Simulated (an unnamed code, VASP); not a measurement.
**One calculation of Os, two programs**

```
Os
1.0
     2.73410    0.00000    0.00000
    -1.36705    2.36780    0.00000
     0.00000    0.00000    4.31970
Os
2
Direct
  0.66667 0.33333 0.75000
  0.33333 0.66667 0.25000
```

Alike in both runs: task relaxation of cell and atoms; functional HSE06; k mesh 6 × 6 × 3; occupations fermi-dirac, width 0.05 eV; no spin polarisation.

|  | VASP | unnamed code |
| --- | --- | --- |
| version | VASP 6.6.1 | unnamed code |
| potentials or method | VASP PAW PBE potentials, release 64 (Os) | unnamed-code PAW |
| plane-wave cutoff (eV) | 600 | 420 |
| valence electrons in the cell | 16 | 32 |

The unnamed code gave:

* gap on the k mesh at the Fermi level, each at its own relaxed structure (eV): none
* relaxed volume (Å³/atom): 13.83
* relaxed length of the cell vector where the two differ most in proportion (Å): 4.282

Q: Which values does VASP return?

A: gap on the k mesh at the Fermi level, each at its own relaxed structure (eV): none; relaxed volume (Å³/atom): 13.88; relaxed length of the cell vector where the two differ most in proportion (Å): 4.287.

A gap of «none» marks a metal or a gap that the smearing closes. VASP's potentials hold 16 valence electrons a cell and the unnamed code's 32, so a difference there can come from the potentials and not from the codes.

The k mesh is coarse, so the values compare programs but aren't converged. Spin-orbit coupling is off throughout. Noted on the unnamed code's run: the plane-wave basis is chosen anew once the cell has moved, so the energies of steps on either side of that aren't comparable.

How long it took:

- unnamed code: 72 s of wall time on 2 threads of an Intel Xeon at 2.5 GHz (Skylake/Cascade Lake), started by `dft run input.yaml --threads 2 --pin off --max-ram 5632MiB --backend cpu --events-out ev --progress --plain --runs-dir out`.

Each run was timed once on a host shared with other jobs, which can slow it. The unnamed code's time covers its whole relaxation, of 5 steps. The unnamed code was a development build.
